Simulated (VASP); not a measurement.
# Ta2N (P-31m) in VASP: notebook, part 2 of 2

VASP 6.6.1. Earlier steps stand in the parts before.

## 4. Single point, PBEsol (strain +0.030 along x and y, +0.000 along z)

File INCAR:

```
  ALGO = Normal
  EDIFF = 1E-7
  ENCUT = 520
  GGA = PS
  ISIF = 2
  ISMEAR = 0
  LASPH = T
  LCHARG = F
  LREAL = F
  LWAVE = F
  NBANDS = 50
  NELM = 100
  PREC = Accurate
  SIGMA = 0.15
```

File KPOINTS:

```
k-points
0
Gamma
  12 12 8
```

File POSCAR:

```
Ta2N
1.0
    5.4220205027      0.0000000000      0.0000000000
   -2.7110102513      4.6956074951      0.0000000000
    0.0000000000      0.0000000000      4.9126024162
Ta N
6 3
Direct
    0.6668041018      0.6668041018      0.7527922856
    0.0000000000      0.3331958982      0.7527922856
    0.3331958982      0.0000000000      0.7527922856
    0.3331958982      0.3331958982      0.2472077144
    0.0000000000      0.6668041018      0.2472077144
    0.6668041018      0.0000000000      0.2472077144
    0.6666666667      0.3333333333      0.5000000000
    0.3333333333      0.6666666667      0.5000000000
    0.0000000000      0.0000000000      0.0000000000
```

On the command line:

```sh
$ cat potpaw_PBE.64/Ta_pv/POTCAR potpaw_PBE.64/N/POTCAR > POTCAR
$ mpirun -np 1 vasp_std > vasp.out
```

It took 14 min on 1 thread of Intel Xeon 8259CL, shared host; peak memory 0.67 GiB.

It converged, with:

| Item | Value |
| --- | --- |
| Free energy | -110.1541 eV |
| Pressure | -15.3 GPa |
| Largest force | 0.123 eV/Å |
| Band gap on the k mesh | zero (an odd number of electrons rules out a gap without spin polarisation) |

Forces in eV/Å, atoms in the order of the input:
```
Ta   0.035  0.060 -0.101
Ta   0.035 -0.060 -0.101
Ta  -0.069  0.000 -0.101
Ta  -0.035 -0.060  0.101
Ta  -0.035  0.060  0.101
Ta   0.069  0.000  0.101
N    0.000  0.000  0.000
N    0.000  0.000  0.000
N    0.000  0.000  0.000
```

Stress tensor (GPa, compression positive):
```
-17.63   0.00   0.00
  0.00 -17.63   0.00
  0.00   0.00 -10.58
```

Levels at points of the mesh, in eV from the Fermi level:
```
           k point  band 37  band 38  band 39  band 40  band 41  band 42  band 43  band 44  band 45  band 46
(0.00, 0.00, 0.00)    -1.56    -0.56    -0.48    -0.48    -0.19    -0.12    -0.12     0.45     0.45     1.58
(0.50, 0.00, 0.00)    -2.07    -1.93    -1.37     0.40     0.45     1.09     1.12     1.56     2.15     2.18
(0.00, 0.00, 0.50)    -1.75    -1.62    -1.43    -1.43    -0.78     0.54     0.54     0.85     1.79     1.79
(0.50, 0.00, 0.50)    -2.02    -1.20    -1.18    -0.63    -0.26     0.03     0.08     0.65     0.89     2.42
```

Caveat: the cell differs from its parent crystal (strain +0.030 along x and y, +0.000 along z); the stress differs along the axes, from -18 to -11 GPa; the PAW data sets were made with another functional, which shifts forces and pressure a little; spin-orbit coupling is left out, which moves the levels of the heavy elements.

## 5. Single point, PBEsol (strain -0.030 along x and y, -0.030 along z)

File INCAR:

```
SYSTEM = Ta2N
PREC     = Accurate       ! precision mode
ENCUT    = 520            ! plane-wave cutoff, eV
EDIFF    = 1E-6           ! SCF threshold, eV
ISMEAR   = 0              ! smearing method
SIGMA    = 0.15           ! smearing width, eV
LREAL    = .False.        ! projectors in reciprocal space
LASPH    = .True.         ! aspherical terms in the spheres
NELM     = 100            ! most SCF steps
ALGO     = Normal         ! electronic algorithm
ISIF     = 2              ! what is computed and relaxed
LWAVE    = .False.        ! write WAVECAR
LCHARG   = .True.         ! write CHGCAR
GGA      = PS             ! functional
LELF     = .True.         ! ELF
LVHAR    = .True.       
NBANDS   = 50             ! bands
```

File KPOINTS:

```
Automatic mesh
0
Gamma
  12 12 8
  0 0 0
```

POSCAR, as its differences from that of step 4:

```diff
@@ -2,5 +2,5 @@
 1.0
-    5.4220205027      0.0000000000      0.0000000000
-   -2.7110102513      4.6956074951      0.0000000000
-    0.0000000000      0.0000000000      4.9126024162
+    5.1061746481      0.0000000000      0.0000000000
+   -2.5530873241      4.4220769614      0.0000000000
+    0.0000000000      0.0000000000      4.7652243437
 Ta N
```

On the command line:

```sh
$ cat potpaw_PBE.64/Ta_pv/POTCAR potpaw_PBE.64/N/POTCAR > POTCAR
$ mpirun -np 1 vasp_std > vasp.out
```

Run time: 25 min. Hardware: 1 thread of Intel Xeon 8481C, shared host; peak memory 0.59 GiB.

It converged, with:

- Free energy: -109.4970 eV
- Pressure: 34.8 GPa
- Largest force: 0.221 eV/Å
- Band gap on the k mesh: zero (an odd number of electrons rules out a gap without spin polarisation)

Forces on the atoms (eV/Å):
```
Ta  -0.032 -0.055  0.211
Ta  -0.032  0.055  0.211
Ta   0.063  0.000  0.211
Ta   0.032  0.055 -0.211
Ta   0.032 -0.055 -0.211
Ta  -0.063  0.000 -0.211
N    0.000  0.000  0.000
N    0.000  0.000  0.000
N    0.000  0.000  0.000
```

Stress tensor (GPa, compression positive):
```
34.47  0.00  0.00
 0.00 34.47  0.00
 0.00  0.00 35.38
```

Levels at points of the mesh, in eV from the Fermi level:
```csv
k point,band 39,band 40,band 41,band 42,band 43,band 44
"(0.00, 0.00, 0.00)",-0.56,-0.56,-0.43,-0.19,-0.19,0.76
"(0.50, 0.00, 0.00)",-1.46,0.42,0.63,1.02,1.08,2.09
"(0.00, 0.00, 0.50)",-1.55,-1.55,-1.12,0.69,0.69,0.86
"(0.50, 0.00, 0.50)",-1.39,-0.87,0.01,0.15,0.22,0.72
```

Caveat: the cell differs from its parent crystal (strain -0.030 along x and y, -0.030 along z); the cell stands under pressure; the PAW data sets were made with another functional, which shifts forces and pressure a little; spin-orbit coupling is left out, which moves the levels of the heavy elements.

## 6. Single point, PBEsol (strain +0.030 along x and y, -0.030 along z)

File INCAR:

```
PREC     = Accurate       # precision mode
ENCUT    = 520            # plane-wave cutoff, eV
EDIFF    = 1E-7           # SCF threshold, eV
ISMEAR   = 0              # smearing method
SIGMA    = 0.15           # smearing width, eV
LREAL    = F              # projectors in reciprocal space
LASPH    = T              # aspherical terms in the spheres
NELM     = 100            # most SCF steps
ALGO     = Normal         # electronic algorithm
ISIF     = 2              # what is computed and relaxed
LWAVE    = F              # write WAVECAR
LCHARG   = F              # write CHGCAR
GGA      = PS             # functional
NBANDS   = 50             # bands
```

File KPOINTS:

```
Automatic mesh
0
Gamma
  12 12 8
```

POSCAR, as its differences from that of step 5:

```diff
@@ -2,4 +2,4 @@
 1.0
-    5.1061746481      0.0000000000      0.0000000000
-   -2.5530873241      4.4220769614      0.0000000000
+    5.4220205027      0.0000000000      0.0000000000
+   -2.7110102513      4.6956074951      0.0000000000
     0.0000000000      0.0000000000      4.7652243437
```

Potentials or basis: VASP PAW PBE potentials, release 64 (Ta_pv, N).

On the command line:

```sh
$ cat potpaw_PBE.64/Ta_pv/POTCAR potpaw_PBE.64/N/POTCAR > POTCAR
$ mpirun -np 1 vasp_std > vasp.out
```

Wall time 18 min (1 thread of Intel Xeon Platinum 8488C (Sapphire Rapids), shared host); peak memory 0.63 GiB.

Results (log left out):

```
Free energy            : -110.2354 eV
Pressure               : -7.1 GPa
Largest force          : 0.127 eV/Å
Band gap on the k mesh : zero (an odd number of electrons rules out a gap without spin polarisation)
```

Forces in eV/Å, atoms in the order of the input:
```
Ta   0.037  0.064 -0.103
Ta   0.037 -0.064 -0.103
Ta  -0.074  0.000 -0.103
Ta  -0.037 -0.064  0.103
Ta  -0.037  0.064  0.103
Ta   0.074  0.000  0.103
N    0.000  0.000  0.000
N    0.000  0.000  0.000
N    0.000  0.000  0.000
```

Stress tensor (GPa, compression positive):
```
-12.61   0.00   0.00
  0.00 -12.61   0.00
  0.00   0.00   3.90
```

Levels at points of the mesh, in eV from the Fermi level:
| k point | band 37 | band 38 | band 39 | band 40 | band 41 | band 42 | band 43 | band 44 | band 45 | band 46 |
| --- | --- | --- | --- | --- | --- | --- | --- | --- | --- | --- |
| (0.00, 0.00, 0.00) | -1.46 | -0.51 | -0.51 | -0.38 | -0.12 | -0.12 | -0.06 | 0.25 | 0.25 | 1.58 |
| (0.50, 0.00, 0.00) | -2.17 | -2.03 | -1.35 | 0.37 | 0.49 | 1.26 | 1.33 | 1.56 | 2.17 | 2.26 |
| (0.00, 0.00, 0.50) | -1.80 | -1.55 | -1.55 | -1.51 | -0.65 | 0.51 | 0.51 | 0.95 | 1.70 | 1.70 |
| (0.50, 0.00, 0.50) | -2.02 | -1.21 | -1.20 | -0.57 | -0.33 | -0.06 | 0.02 | 0.74 | 0.89 | 2.45 |

Caveat: the cell differs from its parent crystal (strain +0.030 along x and y, -0.030 along z); the stress differs along the axes, from -13 to 4 GPa; the PAW data sets were made with another functional, which shifts forces and pressure a little; spin-orbit coupling is left out, which moves the levels of the heavy elements.

## 7. The runs side by side

| cell | gap on the mesh (eV) | pressure (GPa) | largest force (eV/Å) |
| --- | --- | --- | --- |
| a = 5.264, b = 5.264, c = 5.060 Å, angles 90.0, 90.0, 120.0°, 9 atoms | none | -8.0 | 0.04 |
| a = 5.106, b = 5.106, c = 4.986 Å, angles 90.0, 90.0, 120.0°, 9 atoms | none | 16.1 | 0.19 |
| a = 5.422, b = 5.422, c = 4.913 Å, angles 90.0, 90.0, 120.0°, 9 atoms | none | -15.3 | 0.12 |
| a = 5.106, b = 5.106, c = 4.765 Å, angles 90.0, 90.0, 120.0°, 9 atoms | none | 34.8 | 0.22 |
| a = 5.422, b = 5.422, c = 4.765 Å, angles 90.0, 90.0, 120.0°, 9 atoms | none | -7.1 | 0.13 |

Alike in all rows: task single point; level PBEsol; potentials or basis VASP PAW PBE potentials, release 64 (Ta_pv, N); no spin polarisation; k mesh 12 × 12 × 8; cutoff (eV) 520; smearing gaussian 0.15 eV.

Caveats: the PAW data sets were made with another functional, which shifts forces and pressure a little; spin-orbit coupling is left out, which moves the levels of the heavy elements; the stress differs along the axes, from -13 to -6 GPa (at least some runs); the stress differs along the axes, from 8 to 20 GPa (at least some runs); the stress differs along the axes, from -18 to -11 GPa (at least some runs); the cell stands under pressure (at least some runs); the stress differs along the axes, from -13 to 4 GPa (at least some runs).

Absolute energies hang on the potentials; compare differences alone.
